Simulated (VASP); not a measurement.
# Zr5WS2 (an interface model) in VASP: single point with r2SCAN+rVV10

Aim: the single point of Zr5WS2 (an interface model) with r2SCAN+rVV10.

Program: VASP 6.6.1. These are calculated values, not measurements. Logs are shortened: lines on timing, memory, paths and dates and some standing lists are left out, and cuts for length are marked.

### 1 The cell of the first run

The cell holds layers of an interface, 8 atoms: a = 3.170 Å, b = 3.170 Å, c = 30.372 Å, α = 90.00°, β = 90.00°, γ = 120.00°.

### 2 Single point, r2SCAN+rVV10

POSCAR

```
Zr5WS2
1.0
    3.1699799649      0.0000000000      0.0000000000
   -1.5849899824      2.7452831791      0.0000000000
    0.0000000000      0.0000000000     30.3721072090
Zr S W
5 2 1
Direct
    0.3333333333      0.6666666667      0.2304746244
    0.6666666667      0.3333333333      0.3112253221
    0.3333333333      0.6666666667      0.3984534784
    0.6666666667      0.3333333333      0.4859736127
    0.3333333333      0.6666666667      0.5699359926
    0.3333333333      0.6666666667      0.6586948914
    0.3333333333      0.6666666667      0.7626869700
    1.0000000000      0.0000000000      0.7113734718
```

INCAR.step1

```
SYSTEM = Zr5WS2
  PREC = Accurate
  ENCUT = 440
  ISMEAR = 1
  SIGMA = 0.1
  LREAL = .FALSE.
  LASPH = .TRUE.
  NELM = 120
  LDIPOL = .TRUE.
  IDIPOL = 3
  DIPOL = 0.5 0.5 0.516
  NBANDS = 53
  GGA = PE
  ALGO = Normal
  EDIFF = 1E-5
  LWAVE = .TRUE.
  LCHARG = .FALSE.
  GGA_COMPAT = .FALSE.
  NELMDL = -8
```

INCAR.step2

```
SYSTEM = Zr5WS2
  PREC = Accurate
  ENCUT = 440
  EDIFF = 1E-6
  ISMEAR = 1
  SIGMA = 0.1
  LREAL = .FALSE.
  LASPH = .TRUE.
  NELM = 120
  ALGO = Normal
  ISIF = 2
  LWAVE = .FALSE.
  LCHARG = .TRUE.
  LDIPOL = .TRUE.
  IDIPOL = 3
  DIPOL = 0.5 0.5 0.516
  METAGGA = R2SCAN
  LMIXTAU = .TRUE.
  LUSE_VDW = .TRUE.
  IVDW_NL = 2
  BPARAM = 11.95
  CPARAM = 0.0093
  LELF = .TRUE.
  LVHAR = .TRUE.
  LVACPOTAV = .TRUE.
  NBANDS = 53
  ISTART = 1
  GGA_COMPAT = .FALSE.
```

KPOINTS

```
Automatic mesh
0
G
  10 10 1
  0 0 0
```

Potentials or basis: VASP PAW PBE potentials, release 64 (Zr_sv, S, W_sv).

The run is started by

```sh
$ cat potpaw_PBE.64/Zr_sv/POTCAR potpaw_PBE.64/S/POTCAR potpaw_PBE.64/W_sv/POTCAR > POTCAR
$ cp INCAR.step1 INCAR
$ mpirun -np 1 vasp_std > vasp.out
$ cp INCAR.step2 INCAR
$ mpirun -np 1 vasp_std > vasp.out
```

OUTCAR:

```text
SYSTEM = Zr5WS2
   PREC = Accurate
   ENCUT = 440
   EDIFF = 1E-6
   ISMEAR = 1
   LREAL = .FALSE.
   LASPH = .TRUE.
   NELM = 120
   ISIF = 2
   METAGGA = R2SCAN
   IVDW_NL = 2
   BPARAM = 11.95
   ISTART = 1

 ion  position               nearest neighbor table
   1  0.333  0.667  0.230-   2 3.06   2 3.06   2 3.06
   2  0.667  0.333  0.311-   1 3.06   1 3.06   1 3.06   3 3.22   3 3.22   3 3.22
   3  0.333  0.667  0.398-   2 3.22   2 3.22   2 3.22   4 3.23   4 3.23   4 3.23
   4  0.667  0.333  0.486-   5 3.14   5 3.14   5 3.14   3 3.23   3 3.23   3 3.23
   5  0.333  0.667  0.570-   6 2.70   4 3.14   4 3.14   4 3.14
   6  0.333  0.667  0.659-   8 2.43   8 2.43   8 2.43   5 2.70
   7  0.333  0.667  0.763-   8 2.40   8 2.40   8 2.40
   8  0.000  0.000  0.711-   7 2.40   7 2.40   7 2.40   6 2.43   6 2.43   6 2.43

  LATTYP: Found a hexagonal cell.
 ALAT       =     3.1699799649
 C/A-ratio  =     9.5811669302

  Lattice vectors:

 A1 = (   3.1699799649,   0.0000000000,   0.0000000000)
 A2 = (  -1.5849899824,   2.7452831791,   0.0000000000)
 A3 = (   0.0000000000,   0.0000000000,  30.3721072090)

Analysis of symmetry for initial positions (statically):
=====================================================================
 Subroutine PRICEL returns:
 Original cell was already a primitive cell.

 Routine SETGRP: Setting up the symmetry group for a
 hexagonal supercell.

 Subroutine GETGRP returns: Found  6 space group operations
 (whereof  6 operations were pure point group operations)
 out of a pool of 24 trial point group operations.

The static configuration has the point symmetry C_3v.

Analysis of symmetry for dynamics (positions and initial velocities):
=====================================================================
 Subroutine PRICEL returns:
 Original cell was already a primitive cell.

 Routine SETGRP: Setting up the symmetry group for a
 hexagonal supercell.

 Subroutine GETGRP returns: Found  6 space group operations
 (whereof  6 operations were pure point group operations)
 out of a pool of 24 trial point group operations.

The dynamic configuration has the point symmetry C_3v.

 Subroutine INISYM returns: Found  6 space group operations
 (whereof  6 operations are pure point group operations),
 and found     1 'primitive' translations

----------------------------------------------------------------------------------------

                                     Primitive cell

  volume of cell :     264.3130

  direct lattice vectors                    reciprocal lattice vectors
     3.169979965  0.000000000  0.000000000     0.315459407  0.182130574  0.000000000
    -1.584989982  2.745283179  0.000000000     0.000000000  0.364261147  0.000000000
     0.000000000  0.000000000 30.372107209     0.000000000  0.000000000  0.032924946

  length of vectors
     3.169979965  3.169979965 30.372107209     0.364261147  0.364261147  0.032924946

  position of ions in fractional coordinates (direct lattice)
     0.333333333  0.666666667  0.230474624
     0.666666667  0.333333333  0.311225322
     0.333333333  0.666666667  0.398453478
     0.666666667  0.333333333  0.485973613
     0.333333333  0.666666667  0.569935993
     0.333333333  0.666666667  0.658694891
     0.333333333  0.666666667  0.762686970
     0.000000000  0.000000000  0.711373472

  ion indices of the primitive-cell ions
   primitive index   ion index
                 1           1
                 2           2
                 3           3
                 4           4
                 5           5
                 6           6
                 7           7
                 8           8

----------------------------------------------------------------------------------------

 KPOINTS: Automatic mesh

Automatic generation of k-mesh.
 Grid dimensions read from file:
 generate k-points for:   10   10    1

 Generating k-lattice:

  Cartesian coordinates                     Fractional coordinates (reciprocal lattice)
     0.031545941  0.018213057  0.000000000     0.100000000 -0.000000000  0.000000000
     0.000000000  0.036426115  0.000000000     0.000000000  0.100000000  0.000000000
     0.000000000  0.000000000  0.032924946     0.000000000  0.000000000  1.000000000

  Length of vectors
     0.036426115  0.036426115  0.032924946

  Shift w.r.t. Gamma in fractional coordinates (k-lattice)
     0.000000000  0.000000000  0.000000000

 Subroutine IBZKPT returns following result:
 ===========================================

 Found     14 irreducible k-points:

 Following reciprocal coordinates:
            Coordinates               Weight
  0.000000  0.000000  0.000000      1.000000
  0.100000 -0.000000  0.000000      6.000000
  0.200000 -0.000000  0.000000      6.000000
  0.300000 -0.000000  0.000000      6.000000
  0.400000 -0.000000  0.000000      6.000000
  0.500000 -0.000000  0.000000      3.000000
  0.100000  0.100000  0.000000      6.000000
  0.200000  0.100000  0.000000     12.000000
  0.300000  0.100000  0.000000     12.000000
  0.400000  0.100000  0.000000     12.000000
  0.200000  0.200000  0.000000      6.000000
  0.300000  0.200000  0.000000     12.000000
  0.400000  0.200000  0.000000      6.000000
  0.300000  0.300000  0.000000      6.000000
   k-points           NKPTS =     14   k-points in BZ     NKDIM =     14   number of bands    NBANDS=     53
   number of dos      NEDOS =    301   number of ions     NIONS =      8
   total plane-waves  NPLWV = 120960
   dimension x,y,z NGX =    24 NGY =   24 NGZ =  210
   dimension x,y,z NGXF=    48 NGYF=   48 NGZF=  420
   ions per type =               5   2   1
   NGX,Y,Z   is equivalent  to a cutoff of  12.59, 12.59, 11.49 a.u.
   NGXF,Y,Z  is equivalent  to a cutoff of  25.17, 25.17, 22.99 a.u.
 SYSTEM =  Zr5WS2
   PREC   = accura    normal or accurate (medium, high low for compatibility)
   ISTART =      1    job   : 0-new  1-cont  2-samecut
   ICHARG =      0    charge: 1-file 2-atom 10-const
   ISPIN  =      1    spin polarized calculation?
   LNONCOLLINEAR =      F non collinear calculations
   LSORBIT =      F    spin-orbit coupling
   LASPH  =      T    aspherical Exc in radial PAW
   ENCUT  =  440.0 eV  32.34 Ry    5.69 a.u.   5.42  5.42 51.95*2*pi/ulx,y,z
   NELM   =    120;   NELMIN=  2; NELMDL=  0     # of ELM steps
   EDIFF  = 0.1E-05   stopping-criterion for ELM
   LREAL  =      F    real-space projection
   EDIFFG = 0.1E-04   stopping-criterion for IOM
   NSW    =      0    number of steps for IOM
   IBRION =     -1    ionic relax: 0-MD 1-quasi-New 2-CG
   NFREE  =      0    steps in history (QN), initial steepest desc. (CG)
   ISIF   =      2    stress and relaxation
   ISYM   =      2    0-nonsym 1-usesym 2-fastsym
   POTIM  = 0.5000    time-step for ionic-motion
   TEBEG  =    0.0;   TEEND  =   0.0 temperature during run
   PSTRESS=    0.0 pullay stress
   NELECT =      86.0000    total number of electrons
   NUPDOWN=      -1.0000    fix difference up-down
   EMIN   =  10.00;   EMAX   =-10.00  energy-range for DOS
   EFERMI =   0.00;   METHOD = LEGACY
   ISMEAR =     1;   SIGMA  =   0.10  broadening in eV -4-tet -1-fermi 0-gaus
   EFERMI_NEDOS =   21; number of points for ismear=-14 and -15
   IALGO  =     38    algorithm
   IMIX   =      4    mixing-type and parameters
     AMIX     =   0.40;   BMIX     =  1.00
     AMIX_MAG =   1.60;   BMIX_MAG =  1.00
  volume/ion in A,a.u.               =      33.04       222.96
  Fermi-wavevector in a.u.,A,eV,Ry     =   1.125991  2.127814 17.250214  1.267855
  Thomas-Fermi vector in A             =   2.262670
   LORBIT       =      0    0 simple, 1 ext, 2 COOP (PROOUT), +10 PAW based schemes
   METAGGA = R2SCAN    functional components
   LHFCALC =     F    Hartree Fock is set to
   AEXX    =    0.0000 exact exchange contribution
   IVDW_NL    =     2    kernel type
   BPARAM     =11.9500
   IVDW    =     0    specifies the selected vdW correction
   LEPSILON=     F    determine dielectric tensor
   LRPA    =     F    only Hartree local field effects (RPA)
 non-spin polarized calculation
 Methfessel and Paxton  Order N= 1 SIGMA  =   0.10
  energy-cutoff  :      440.00
  volume of cell :      264.31
 maximum number of plane-waves:      5647
 NGX is ok and might be reduce to    24
   NGX = 11   NGY = 11   NGZ =103

 dipolmoment           0.000000      0.000000     -0.009988 electrons x Angstroem

 number of electron      85.9999999 magnetization

 dipolmoment           0.000000      0.000000      0.008452 electrons x Angstroem

 Free energy of the ion-electron system (eV)
  ---------------------------------------------------
  ext. energy  EPLUGINS =         0.00000000
  ---------------------------------------------------
  free energy    TOTEN  =      -180.60564983 eV

  energy without entropy =     -180.60401822  energy(sigma->0) =     -180.60510596

 E-fermi :   4.0374     XC(G=0):  -7.9808

 val. band max:        4.0145049898   @ k =   0.3000   0.3000   0.0000
 cond. band min:       4.0380772696   @ k =   0.3000  -0.0000   0.0000
 fundamental gap:      0.0235722797
 Fermi energy:         4.0373874379

 k-point     1 :       0.0000    0.0000    0.0000
  band No.  band energies     occupation
      1     -73.2487      2.00000
      2     -46.5728      2.00000
      3     -46.4766      2.00000
      4     -46.2967      2.00000
      5     -46.2357      2.00000
      6     -46.1882      2.00000
[... 45 lines left out ...]
     52       5.4018     -0.00000
     53       5.4018     -0.00000

 k-point     2 :       0.1000   -0.0000    0.0000
  band No.  band energies     occupation
      1     -73.2468      2.00000
      2     -46.5608      2.00000
      3     -46.4647      2.00000
      4     -46.2842      2.00000
      5     -46.2258      2.00000
      6     -46.1797      2.00000
[... 45 lines left out ...]
     52       5.4308     -0.00000
     53       5.5850     -0.00000

 k-point     3 :       0.2000   -0.0000    0.0000
  band No.  band energies     occupation
      1     -73.2417      2.00000
      2     -46.5294      2.00000
      3     -46.4335      2.00000
      4     -46.2510      2.00000
      5     -46.1998      2.00000
      6     -46.1579      2.00000
[... 45 lines left out ...]
     52       5.8475     -0.00000
     53       5.8631     -0.00000
[... 505 lines left out ...]
 k-point    13 :       0.4000    0.2000    0.0000
  band No.  band energies     occupation
      1     -73.2269      2.00000
      2     -46.4362      2.00000
      3     -46.3408      2.00000
      4     -46.1417      2.00000
      5     -46.1274      2.00000
      6     -46.0997      2.00000
[... 45 lines left out ...]
     52       6.2166      0.00000
     53       6.4380      0.00000

 k-point    14 :       0.3000    0.3000    0.0000
  band No.  band energies     occupation
      1     -73.2263      2.00000
      2     -46.4325      2.00000
      3     -46.3371      2.00000
      4     -46.1357      2.00000
      5     -46.1257      2.00000
      6     -46.0976      2.00000
[... 45 lines left out ...]
     52       6.2253      0.00000
     53       6.4114      0.00000

------------------------ aborting loop because EDIFF is reached ----------------------------------------

  FORCE on cell =-STRESS in cart. coord.  units (eV):
  Direction    XX          YY          ZZ          XY          YZ          ZX
  --------------------------------------------------------------------------------------
  -------------------------------------------------------------------------------------
  Total        1.3166261      1.3166261      0.0669390      0.0000000      0.0000000      0.0000000
  in kB        7.9809473      7.9809473      0.4057618      0.0000000      0.0000000      0.0000000
  external PRESSURE =       5.4558855 kB  Pullay stress =       0.0000000 kB

 VOLUME and BASIS-vectors are now :
 -----------------------------------------------------------------------------
  energy-cutoff  :      440.00
  volume of cell :      264.31
      direct lattice vectors                 reciprocal lattice vectors
     3.169979965  0.000000000  0.000000000     0.315459407  0.182130574  0.000000000
    -1.584989982  2.745283179  0.000000000     0.000000000  0.364261147  0.000000000
     0.000000000  0.000000000 30.372107209     0.000000000  0.000000000  0.032924946

 POSITION                                       TOTAL-FORCE (eV/Angst)
 -----------------------------------------------------------------------------------
     -0.00000      1.83019      7.00000        -0.000000      0.000000      0.008234
      1.58499      0.91509      9.45257         0.000000     -0.000000     -0.015345
     -0.00000      1.83019     12.10187         0.000000     -0.000000      0.012770
      1.58499      0.91509     14.76004        -0.000000     -0.000000     -0.005374
     -0.00000      1.83019     17.31016         0.000000      0.000000     -0.006144
     -0.00000      1.83019     20.00595        -0.000000      0.000000     -0.040238
     -0.00000      1.83019     23.16441         0.000000      0.000000      0.041082
      0.00000      0.00000     21.60591        -0.000000      0.000000      0.005016
 -----------------------------------------------------------------------------------
    total drift:                                0.000001      0.000001      0.000799

  FREE ENERGIE OF THE ION-ELECTRON SYSTEM (eV)
  ---------------------------------------------------
  free  energy   TOTEN  =      -180.6056498258 eV

  energy  without entropy=     -180.6040182246  energy(sigma->0) =     -180.60510596

 vacuum level on the upper side and lower side of the slab         8.606         8.429
```

Run time: 51 min. Hardware: 1 thread of Oxide Virtual Turin-like, shared host; peak memory 0.86 GiB.

Results:

| Property | Result |
| --- | --- |
| Free energy | -180.6056 eV |
| Largest force | 0.041 eV/Å |
| Band gap on the k mesh | zero (bands 43 and 44 overlap by 1.51 eV) |

Forces on the atoms (eV/Å):
```
Zr   0.000  0.000  0.008
Zr   0.000  0.000 -0.015
Zr   0.000  0.000  0.013
Zr   0.000  0.000 -0.005
Zr   0.000  0.000 -0.006
S    0.000  0.000 -0.040
S    0.000  0.000  0.041
W    0.000  0.000  0.005
```

Levels at points of the mesh, in eV from the Fermi level:
```
           k point  band 39  band 40  band 41  band 42  band 43  band 44  band 45  band 46  band 47  band 48
(0.00, 0.00, 0.00)    -0.22     0.17     0.37     0.78     0.96     0.96     1.05     1.05     1.07     1.09
(0.50, 0.00, 0.00)    -1.94    -1.39    -1.11    -0.91     0.06     0.64     1.12     1.41     1.48     1.51
```

Caveat: the PAW data sets were made with another functional, which shifts forces and pressure a little; spin-orbit coupling is left out, which moves the levels of the heavy elements.

The gap in the log of VASP goes by the Fermi energy; the results here count the filled bands.